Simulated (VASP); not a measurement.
# Au (Fm-3m) in VASP: single point with PBE

Aim: the single point of Au with PBE.

Program: VASP 6.6.1. These are calculated values, not measurements. Logs are shortened: lines on timing, memory, paths and dates and some standing lists are left out, and cuts for length are marked.

**1. The cell of the first run**

The structure is cubic, space group Fm-3m (No. 225). Conventional cell: a = 4.158 Å, b = 4.158 Å, c = 4.158 Å, α = 90.00°, β = 90.00°, γ = 90.00°. Au (site symmetry m-3m) has 12 Au at 2.94 Å within 3.9 Å.

**2. Single point, PBE**

Input file INCAR:

```
SYSTEM = Au
PREC     = Accurate       ! precision mode
ENCUT    = 500            ! plane-wave cutoff, eV
EDIFF    = 1E-6           ! SCF threshold, eV
ISMEAR   = 0              ! smearing method
SIGMA    = 0.1            ! smearing width, eV
LREAL    = .False.        ! projectors in reciprocal space
LASPH    = .True.         ! aspherical terms in the spheres
NELM     = 120            ! most SCF steps
ALGO     = Normal         ! electronic algorithm
ISIF     = 2              ! what is computed and relaxed
LWAVE    = .False.        ! write WAVECAR
LCHARG   = .True.         ! write CHGCAR
GGA      = PE             ! functional
LELF     = .True.         ! ELF
LVHAR    = .True.       
NBANDS   = 12             ! bands
GGA_COMPAT= .False.
```

Input file KPOINTS:

```
regular mesh
0
Gamma
  18 18 18
  0 0 0
```

Input file POSCAR:

```
Au
1.0
    0.0000000000      2.0791047671      2.0791047671
    2.0791047671      0.0000000000      2.0791047671
    2.0791047671      2.0791047671      0.0000000000
Au
1
Direct
    0.0000000000      0.0000000000      0.0000000000
```

Potentials or basis: VASP PAW PBE potentials, release 64 (Au).

Run with:

```sh
> cat potpaw_PBE.64/Au/POTCAR > POTCAR
> mpirun -np 1 vasp_std > vasp.out
```

OUTCAR:

```text
SYSTEM = Au
   PREC = Accurate
   ENCUT = 500
   EDIFF = 1E-6
   ISMEAR = 0
   LREAL = .False.
   LASPH = .True.
   NELM = 120
   ISIF = 2
   GGA = PE

 ion  position               nearest neighbor table
   1  0.000  0.000  0.000-

  LATTYP: Found a face centered cubic cell.
 ALAT       =     4.1582095342

  Lattice vectors:

 A1 = (   0.0000000000,   2.0791047671,   2.0791047671)
 A2 = (   2.0791047671,   0.0000000000,   2.0791047671)
 A3 = (   2.0791047671,   2.0791047671,   0.0000000000)

Analysis of symmetry for initial positions (statically):
=====================================================================
 Subroutine PRICEL returns:
 Original cell was already a primitive cell.

 Routine SETGRP: Setting up the symmetry group for a
 face centered cubic supercell.

 Subroutine GETGRP returns: Found 48 space group operations
 (whereof 48 operations were pure point group operations)
 out of a pool of 48 trial point group operations.

The static configuration has the point symmetry O_h .

Analysis of symmetry for dynamics (positions and initial velocities):
=====================================================================
 Subroutine PRICEL returns:
 Original cell was already a primitive cell.

 Routine SETGRP: Setting up the symmetry group for a
 face centered cubic supercell.

 Subroutine GETGRP returns: Found 48 space group operations
 (whereof 48 operations were pure point group operations)
 out of a pool of 48 trial point group operations.

The dynamic configuration has the point symmetry O_h .

 Subroutine INISYM returns: Found 48 space group operations
 (whereof 48 operations are pure point group operations),
 and found     1 'primitive' translations

----------------------------------------------------------------------------------------

                                     Primitive cell

  volume of cell :      17.9746

  direct lattice vectors                    reciprocal lattice vectors
     0.000000000  2.079104767  2.079104767    -0.240488122  0.240488122  0.240488122
     2.079104767  0.000000000  2.079104767     0.240488122 -0.240488122  0.240488122
     2.079104767  2.079104767  0.000000000     0.240488122  0.240488122 -0.240488122

  length of vectors
     2.940298159  2.940298159  2.940298159     0.416537645  0.416537645  0.416537645

  position of ions in fractional coordinates (direct lattice)
     0.000000000  0.000000000  0.000000000

  ion indices of the primitive-cell ions
   primitive index   ion index
                 1           1

[... 81 lines left out ...]
   PSTRESS=    0.0 pullay stress
   NELECT =      11.0000    total number of electrons
   NUPDOWN=      -1.0000    fix difference up-down
   EMIN   =  10.00;   EMAX   =-10.00  energy-range for DOS
   EFERMI =   0.00;   METHOD = LEGACY
   ISMEAR =     0;   SIGMA  =   0.10  broadening in eV -4-tet -1-fermi 0-gaus
   EFERMI_NEDOS =   21; number of points for ismear=-14 and -15
   IALGO  =     38    algorithm
   IMIX   =      4    mixing-type and parameters
     AMIX     =   0.40;   BMIX     =  1.00
     AMIX_MAG =   1.60;   BMIX_MAG =  1.00
  volume/ion in A,a.u.               =      17.97       121.30
  Fermi-wavevector in a.u.,A,eV,Ry     =   1.389908  2.626545 26.284332  1.931844
  Thomas-Fermi vector in A             =   2.513894
   LORBIT       =      0    0 simple, 1 ext, 2 COOP (PROOUT), +10 PAW based schemes
   GGA     = PE    functional components
   LHFCALC =     F    Hartree Fock is set to
   AEXX    =    0.0000 exact exchange contribution
   IVDW    =     0    specifies the selected vdW correction
   LEPSILON=     F    determine dielectric tensor
   LRPA    =     F    only Hartree local field effects (RPA)
 non-spin polarized calculation
 Gauss-broadening in eV      SIGMA  =   0.10
  energy-cutoff  :      500.00
  volume of cell :       17.97
 maximum number of plane-waves:       471
 NGX is ok and might be reduce to    24

 number of electron      11.0000001 magnetization

 Free energy of the ion-electron system (eV)
  ---------------------------------------------------
  ext. energy  EPLUGINS =         0.00000000
  ---------------------------------------------------
  free energy    TOTEN  =        -3.22239056 eV

  energy without entropy =       -3.22112431  energy(sigma->0) =       -3.22175744

 E-fermi :   8.5627     XC(G=0): -12.3994

 val. band max:        8.5473122887   @ k =   0.5000   0.2778   0.1111
 cond. band min:       8.5916856061   @ k =   0.5000   0.1667   0.0556
 fundamental gap:      0.0443733174
 Fermi energy:         8.5626588031

 k-point     1 :       0.0000    0.0000    0.0000
  band No.  band energies     occupation
      1      -0.6942      2.00000
      2       4.1949      2.00000
      3       4.1949      2.00000
      4       4.1949      2.00000
      5       5.5729      2.00000
      6       5.5729      2.00000
      7      23.1923      0.00000
      8      26.8848      0.00000
      9      26.8848      0.00000
     10      26.8848      0.00000
     11      31.6231      0.00000
     12      35.7019      0.00000
[... 331 lines left out ...]
 k-point    24 :      -0.2222    0.0556    0.0000
  band No.  band energies     occupation
      1       1.0264      2.00000
      2       3.9657      2.00000
      3       4.4776      2.00000
      4       4.5098      2.00000
      5       5.4937      2.00000
      6       5.9317      2.00000
      7      19.8435      0.00000
      8      24.1018      0.00000
      9      26.6277      0.00000
     10      29.0654      0.00000
     11      29.3823      0.00000
     12      30.9369      0.00000

 [... further k-points ...]

------------------------ aborting loop because EDIFF is reached ----------------------------------------

  FORCE on cell =-STRESS in cart. coord.  units (eV):
  Direction    XX          YY          ZZ          XY          YZ          ZX
  --------------------------------------------------------------------------------------
  -------------------------------------------------------------------------------------
  Total       -0.0292776     -0.0292776     -0.0292776      0.0000000     -0.0000000      0.0000000
  in kB       -2.6096785     -2.6096785     -2.6096785      0.0000000     -0.0000000      0.0000000
  external PRESSURE =      -2.6096785 kB  Pullay stress =       0.0000000 kB

 VOLUME and BASIS-vectors are now :
 -----------------------------------------------------------------------------
  energy-cutoff  :      500.00
  volume of cell :       17.97
      direct lattice vectors                 reciprocal lattice vectors
     0.000000000  2.079104767  2.079104767    -0.240488122  0.240488122  0.240488122
     2.079104767  0.000000000  2.079104767     0.240488122 -0.240488122  0.240488122
     2.079104767  2.079104767  0.000000000     0.240488122  0.240488122 -0.240488122

 POSITION                                       TOTAL-FORCE (eV/Angst)
 -----------------------------------------------------------------------------------
      0.00000      0.00000      0.00000        -0.000000     -0.000000      0.000000
 -----------------------------------------------------------------------------------
    total drift:                               -0.000000      0.000000     -0.000000

  FREE ENERGIE OF THE ION-ELECTRON SYSTEM (eV)
  ---------------------------------------------------
  free  energy   TOTEN  =        -3.2223905624 eV

  energy  without entropy=       -3.2211243118  energy(sigma->0) =       -3.22175744
```

OSZICAR:

```text
N       E                     dE             d eps       ncg     rms          rms(c)
DAV:   1     0.468517973138E+02    0.46852E+02   -0.54174E+03  4992   0.782E+02
DAV:   2    -0.285006834079E+01   -0.49702E+02   -0.46816E+02  5476   0.179E+02
DAV:   3    -0.348173032186E+01   -0.63166E+00   -0.63043E+00  5672   0.196E+01
DAV:   4    -0.348395816641E+01   -0.22278E-02   -0.22277E-02  5580   0.134E+00
DAV:   5    -0.348397564054E+01   -0.17474E-04   -0.17474E-04  5748   0.114E-01    0.796E+00
DAV:   6    -0.323972067985E+01    0.24425E+00   -0.69206E-01  5072   0.664E+00    0.519E+00
DAV:   7    -0.322421947780E+01    0.15501E-01   -0.53805E-02  5600   0.188E+00    0.262E+00
DAV:   8    -0.322239651358E+01    0.18230E-02   -0.10910E-03  5168   0.273E-01    0.234E-01
DAV:   9    -0.322238463402E+01    0.11880E-04   -0.76495E-06  5696   0.230E-02    0.218E-02
DAV:  10    -0.322239063837E+01   -0.60043E-05   -0.32867E-06  5520   0.177E-02    0.238E-03
DAV:  11    -0.322239056237E+01    0.75995E-07   -0.71553E-08  2944   0.207E-03
   1 F= -.32223906E+01 E0= -.32217574E+01  d E =-.126625E-02
```

stdout:

```text
POSCAR found type information on POSCAR Au
 POSCAR found :  1 types and       1 ions
 scaLAPACK will be used
 LDA part: xc-table for (Slater+PW92), standard interpolation
 POSCAR, INCAR and KPOINTS ok, starting setup
 FFT: planning ... GRIDC
 FFT: planning ... GRID_SOFT
 FFT: planning ... GRID
 WAVECAR not read
 entering main loop
```

It took 35 s on 1 thread of Intel Xeon 8481C, shared host; peak memory 0.17 GiB.

What came out:

| Item | Value |
| --- | --- |
| Free energy | -3.2224 eV |
| Pressure | -0.3 GPa |
| Band gap on the k mesh | zero (an odd number of electrons rules out a gap without spin polarisation) |

Levels at points of the mesh, in eV from the Fermi level:
```tsv
k point	band 4	band 5	band 6	band 7	band 8	band 9
(0.00, 0.00, 0.00)	-4.37	-2.99	-2.99	14.63	18.32	18.32
(0.50, 0.00, 0.00)	-1.90	-1.90	-0.66	2.84	14.07	16.78
(0.50, 0.50, 0.00)	-1.60	-1.60	1.22	5.40	9.90	9.90
```

Caveat: spin-orbit coupling is left out, which moves the levels of the heavy elements.

The gap in the log of VASP goes by the Fermi energy; the results here count the filled bands.